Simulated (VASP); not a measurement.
# BiPb4 in VASP: single point with PBE

Aim: the single point of BiPb4 with PBE.

Program: VASP 6.6.1. These are calculated values, not measurements. Logs are shortened: lines on timing, memory, paths and dates and some standing lists are left out, and cuts for length are marked.

### Step 1. The cell of the first run

The cell holds a slab with vacuum, 5 atoms: a = 3.563 Å, b = 3.563 Å, c = 27.637 Å, α = 90.00°, β = 90.00°, γ = 120.00°.

### Step 2. Single point, PBE

INCAR

```
  PREC = Accurate
  ENCUT = 520
  EDIFF = 1E-7
  ISMEAR = -1
  SIGMA = 0.08
  LREAL = False
  LASPH = True
  NELM = 80
  ALGO = Normal
  ISIF = 2
  LWAVE = False
  LCHARG = True
  LDIPOL = True
  IDIPOL = 3
  DIPOL = 0.5 0.5 0.500
  GGA = PE
  LELF = True
  LVHAR = True
  LVACPOTAV = True
  NBANDS = 44
```

KPOINTS

```
Automatic mesh
0
Gamma
  12 12 1
```

POSCAR

```
BiPb4
1.0
    3.5630884189      0.0000000000      0.0000000000
   -1.7815442094      3.0857250867      0.0000000000
    0.0000000000      0.0000000000     27.6370000000
Bi Pb
1 4
Direct
    0.8333333333      0.1666666667      0.2958165965
    0.1666666667      0.8333333333      0.3943969012
    0.5000000000      0.5000000000      0.5000000014
    0.8333333333      0.1666666667      0.6056030995
    0.1666666667      0.8333333333      0.7041834014
```

Potentials or basis: VASP PAW PBE potentials, release 64 (Bi_d, Pb_d).

The run is started by

```
> cat potpaw_PBE.64/Bi_d/POTCAR potpaw_PBE.64/Pb_d/POTCAR > POTCAR
> mpirun -np 1 vasp_std > vasp.out
```

OUTCAR:

```text
PREC = Accurate
   ENCUT = 520
   EDIFF = 1E-7
   ISMEAR = -1
   LREAL = False
   LASPH = True
   NELM = 80
   ISIF = 2
   GGA = PE

 ion  position               nearest neighbor table
   1  0.833  0.167  0.296-   2 3.41   2 3.41   2 3.41
   2  0.167  0.833  0.394-   1 3.41   1 3.41   1 3.41   3 3.57   3 3.57   3 3.57
   3  0.500  0.500  0.500-   4 3.57   4 3.57   4 3.57   2 3.57   2 3.57   2 3.57
   4  0.833  0.167  0.606-   5 3.41   5 3.41   5 3.41   3 3.57   3 3.57   3 3.57
   5  0.167  0.833  0.704-   4 3.41   4 3.41   4 3.41

  LATTYP: Found a hexagonal cell.
 ALAT       =     3.5630884189
 C/A-ratio  =     7.7564732476

  Lattice vectors:

 A1 = (   3.5630884189,   0.0000000000,   0.0000000000)
 A2 = (  -1.7815442094,   3.0857250867,   0.0000000000)
 A3 = (   0.0000000000,   0.0000000000,  27.6370000000)

Analysis of symmetry for initial positions (statically):
=====================================================================
 Subroutine PRICEL returns:
 Original cell was already a primitive cell.

 Routine SETGRP: Setting up the symmetry group for a
 hexagonal supercell.

 Subroutine GETGRP returns: Found  6 space group operations
 (whereof  2 operations were pure point group operations)
 out of a pool of 24 trial point group operations.

The static configuration has the point symmetry C_1h.
 The point group associated with its full space group is C_3v.

Analysis of symmetry for dynamics (positions and initial velocities):
=====================================================================
 Subroutine PRICEL returns:
 Original cell was already a primitive cell.

 Routine SETGRP: Setting up the symmetry group for a
 hexagonal supercell.

 Subroutine GETGRP returns: Found  6 space group operations
 (whereof  2 operations were pure point group operations)
 out of a pool of 24 trial point group operations.

The dynamic configuration has the point symmetry C_1h.
 The point group associated with its full space group is C_3v.

 Subroutine INISYM returns: Found  6 space group operations
 (whereof  2 operations are pure point group operations),
 and found     1 'primitive' translations

----------------------------------------------------------------------------------------

                                     Primitive cell

  volume of cell :     303.8608

  direct lattice vectors                    reciprocal lattice vectors
     3.563088419  0.000000000  0.000000000     0.280655398  0.162036470  0.000000000
    -1.781544209  3.085725087  0.000000000     0.000000000  0.324072940  0.000000000
     0.000000000  0.000000000 27.637000000     0.000000000  0.000000000  0.036183377

  length of vectors
     3.563088419  3.563088419 27.637000000     0.324072940  0.324072940  0.036183377

  position of ions in fractional coordinates (direct lattice)
     0.833333333  0.166666667  0.295816597
     0.166666667  0.833333333  0.394396901
     0.500000000  0.500000000  0.500000001
     0.833333333  0.166666667  0.605603100
     0.166666667  0.833333333  0.704183401

  ion indices of the primitive-cell ions
   primitive index   ion index
                 1           1
                 2           2
                 3           3
                 4           4
                 5           5

----------------------------------------------------------------------------------------

 KPOINTS: Automatic mesh

Automatic generation of k-mesh.
 Grid dimensions read from file:
 generate k-points for:   12   12    1

 Generating k-lattice:

  Cartesian coordinates                     Fractional coordinates (reciprocal lattice)
     0.023387950  0.013503039  0.000000000     0.083333333 -0.000000000  0.000000000
     0.000000000  0.027006078  0.000000000     0.000000000  0.083333333  0.000000000
     0.000000000  0.000000000  0.036183377     0.000000000  0.000000000  1.000000000

  Length of vectors
     0.027006078  0.027006078  0.036183377

  Shift w.r.t. Gamma in fractional coordinates (k-lattice)
     0.000000000  0.000000000  0.000000000

 Subroutine IBZKPT returns following result:
 ===========================================

 Found     19 irreducible k-points:

 Following reciprocal coordinates:
            Coordinates               Weight
  0.000000  0.000000  0.000000      1.000000
  0.083333 -0.000000  0.000000      6.000000
  0.166667 -0.000000  0.000000      6.000000
  0.250000 -0.000000  0.000000      6.000000
  0.333333  0.000000  0.000000      6.000000
  0.416667 -0.000000  0.000000      6.000000
[... 11 lines left out ...]
  0.333333  0.250000  0.000000     12.000000
  0.333333  0.333333  0.000000      2.000000
   k-points           NKPTS =     19   k-points in BZ     NKDIM =     19   number of bands    NBANDS=     44
   number of dos      NEDOS =    301   number of ions     NIONS =      5
   total plane-waves  NPLWV = 164640
   dimension x,y,z NGX =    28 NGY =   28 NGZ =  210
   dimension x,y,z NGXF=    56 NGYF=   56 NGZF=  420
   ions per type =               1   4
   NGX,Y,Z   is equivalent  to a cutoff of  13.06, 13.06, 12.63 a.u.
   NGXF,Y,Z  is equivalent  to a cutoff of  26.13, 26.13, 25.26 a.u.
 SYSTEM =  unknown system
   PREC   = accura    normal or accurate (medium, high low for compatibility)
   ISTART =      0    job   : 0-new  1-cont  2-samecut
   ICHARG =      2    charge: 1-file 2-atom 10-const
   ISPIN  =      1    spin polarized calculation?
   LNONCOLLINEAR =      F non collinear calculations
   LSORBIT =      F    spin-orbit coupling
   LASPH  =      T    aspherical Exc in radial PAW
   ENCUT  =  520.0 eV  38.22 Ry    6.18 a.u.   6.62  6.62 51.39*2*pi/ulx,y,z
   NELM   =     80;   NELMIN=  2; NELMDL= -5     # of ELM steps
   EDIFF  = 0.1E-06   stopping-criterion for ELM
   LREAL  =      F    real-space projection
   EDIFFG = 0.1E-05   stopping-criterion for IOM
   NSW    =      0    number of steps for IOM
   IBRION =     -1    ionic relax: 0-MD 1-quasi-New 2-CG
   NFREE  =      0    steps in history (QN), initial steepest desc. (CG)
   ISIF   =      2    stress and relaxation
   ISYM   =      2    0-nonsym 1-usesym 2-fastsym
   POTIM  = 0.5000    time-step for ionic-motion
   TEBEG  =    0.0;   TEEND  =   0.0 temperature during run
   PSTRESS=    0.0 pullay stress
   NELECT =      71.0000    total number of electrons
   NUPDOWN=      -1.0000    fix difference up-down
   EMIN   =  10.00;   EMAX   =-10.00  energy-range for DOS
   EFERMI =   0.00;   METHOD = LEGACY
   ISMEAR =    -1;   SIGMA  =   0.08  broadening in eV -4-tet -1-fermi 0-gaus
   EFERMI_NEDOS =   21; number of points for ismear=-14 and -15
   IALGO  =     38    algorithm
   IMIX   =      4    mixing-type and parameters
     AMIX     =   0.40;   BMIX     =  1.00
     AMIX_MAG =   1.60;   BMIX_MAG =  1.00
  volume/ion in A,a.u.               =      60.77       410.11
  Fermi-wavevector in a.u.,A,eV,Ry     =   1.008330  1.905467 13.833444  1.016729
  Thomas-Fermi vector in A             =   2.141190
   LORBIT       =      0    0 simple, 1 ext, 2 COOP (PROOUT), +10 PAW based schemes
   GGA     = PE    functional components
   LHFCALC =     F    Hartree Fock is set to
   AEXX    =    0.0000 exact exchange contribution
   IVDW    =     0    specifies the selected vdW correction
   LEPSILON=     F    determine dielectric tensor
   LRPA    =     F    only Hartree local field effects (RPA)
 non-spin polarized calculation
  energy-cutoff  :      520.00
  volume of cell :      303.86
 maximum number of plane-waves:      8271
 NGX is ok and might be reduce to    28
   NGX = 13   NGY = 13   NGZ =103

 dipolmoment           0.000000      0.000000      0.000828 electrons x Angstroem

 number of electron      71.0000008 magnetization

 dipolmoment           0.000000      0.000000     -0.018809 electrons x Angstroem

 Free energy of the ion-electron system (eV)
  ---------------------------------------------------
  ext. energy  EPLUGINS =         0.00000000
  ---------------------------------------------------
  free energy    TOTEN  =       -17.65828374 eV

  energy without entropy =      -17.58329263  energy(sigma->0) =      -17.62078818

 E-fermi :   1.7731     XC(G=0):  -5.7261

 val. band max:        1.7421263394   @ k =   0.0833   0.0833   0.0000
 cond. band min:       1.8079854768   @ k =   0.2500   0.2500   0.0000
 fundamental gap:      0.0658591374
 Fermi energy:         1.7730928344

 k-point     1 :       0.0000    0.0000    0.0000
  band No.  band energies     occupation
      1     -21.1426      2.00000
      2     -21.1426      2.00000
      3     -21.1308      2.00000
      4     -21.0609      2.00000
      5     -21.0609      2.00000
      6     -15.3556      2.00000
[... 36 lines left out ...]
     43       7.5298      0.00000
     44       7.5298      0.00000

 k-point     2 :       0.0833   -0.0000    0.0000
  band No.  band energies     occupation
      1     -21.1440      2.00000
      2     -21.1348      2.00000
      3     -21.1256      2.00000
      4     -21.0646      2.00000
      5     -21.0618      2.00000
      6     -15.3540      2.00000
[... 36 lines left out ...]
     43       6.8464      0.00000
     44       7.2222      0.00000

 k-point     3 :       0.1667   -0.0000    0.0000
  band No.  band energies     occupation
      1     -21.1500      2.00000
      2     -21.1134      2.00000
      3     -21.1094      2.00000
      4     -21.0746      2.00000
      5     -21.0642      2.00000
      6     -15.3698      2.00000
[... 36 lines left out ...]
     43       6.1760      0.00000
     44       6.5564      0.00000

 k-point     4 :       0.2500   -0.0000    0.0000
  band No.  band energies     occupation
      1     -21.1589      2.00000
      2     -21.0886      2.00000
      3     -21.0864      2.00000
      4     -21.0842      2.00000
      5     -21.0675      2.00000
      6     -15.3944      2.00000
[... 647 lines left out ...]
     43       4.3983      0.00000
     44       5.0933      0.00000

 k-point    18 :       0.3333    0.2500    0.0000
  band No.  band energies     occupation
      1     -21.1148      2.00000
      2     -21.1054      2.00000
      3     -21.0902      2.00000
      4     -21.0689      2.00000
      5     -21.0456      2.00000
      6     -15.3594      2.00000
[... 36 lines left out ...]
     43       4.2087      0.00000
     44       4.8798      0.00000

 k-point    19 :       0.3333    0.3333    0.0000
  band No.  band energies     occupation
      1     -21.1004      2.00000
      2     -21.0986      2.00000
      3     -21.0838      2.00000
      4     -21.0831      2.00000
      5     -21.0555      2.00000
      6     -15.3509      2.00000
[... 36 lines left out ...]
     43       4.4106      0.00000
     44       4.7592      0.00000

------------------------ aborting loop because EDIFF is reached ----------------------------------------

  FORCE on cell =-STRESS in cart. coord.  units (eV):
  Direction    XX          YY          ZZ          XY          YZ          ZX
  --------------------------------------------------------------------------------------
  -------------------------------------------------------------------------------------
  Total       -0.2148083     -0.2148083      0.3282359     -0.0000000     -0.0000000     -0.0000000
  in kB       -1.1326271     -1.1326271      1.7307008     -0.0000000     -0.0000000     -0.0000000
  external PRESSURE =      -0.1781845 kB  Pullay stress =       0.0000000 kB

 VOLUME and BASIS-vectors are now :
 -----------------------------------------------------------------------------
  energy-cutoff  :      520.00
  volume of cell :      303.86
      direct lattice vectors                 reciprocal lattice vectors
     3.563088419  0.000000000  0.000000000     0.280655398  0.162036470  0.000000000
    -1.781544209  3.085725087  0.000000000     0.000000000  0.324072940  0.000000000
     0.000000000  0.000000000 27.637000000     0.000000000  0.000000000  0.036183377

 POSITION                                       TOTAL-FORCE (eV/Angst)
 -----------------------------------------------------------------------------------
      2.67232      0.51429      8.17548        -0.000000     -0.000000      0.023140
     -0.89077      2.57144     10.89995        -0.000000      0.000000     -0.106159
      0.89077      1.54286     13.81850        -0.000000      0.000000      0.042979
      2.67232      0.51429     16.73705         0.000000      0.000000      0.000490
     -0.89077      2.57144     19.46152        -0.000000      0.000000      0.039550
 -----------------------------------------------------------------------------------
    total drift:                               -0.000000      0.000000     -0.000469

  FREE ENERGIE OF THE ION-ELECTRON SYSTEM (eV)
  ---------------------------------------------------
  free  energy   TOTEN  =       -17.6582837428 eV

  energy  without entropy=      -17.5832926262  energy(sigma->0) =      -17.62078818

 vacuum level on the upper side and lower side of the slab         5.548         5.857
```

Wall time 5.5 min (1 thread of AMD EPYC 9R45 (Zen 5), shared host); peak memory 0.5 GiB.

Results:

| Item | Value |
| --- | --- |
| Free energy | -17.6583 eV |
| Largest force | 0.106 eV/Å |
| Band gap on the k mesh | zero (an odd number of electrons rules out a gap without spin polarisation) |

Forces in eV/Å, atoms in the order of the input:
```
Bi   0.000  0.000  0.023
Pb   0.000  0.000 -0.106
Pb   0.000  0.000  0.043
Pb   0.000  0.000  0.000
Pb   0.000  0.000  0.040
```

Caveat: spin-orbit coupling is left out, which moves the levels of the heavy elements.

The gap in the log of VASP goes by the Fermi energy; the results here count the filled bands.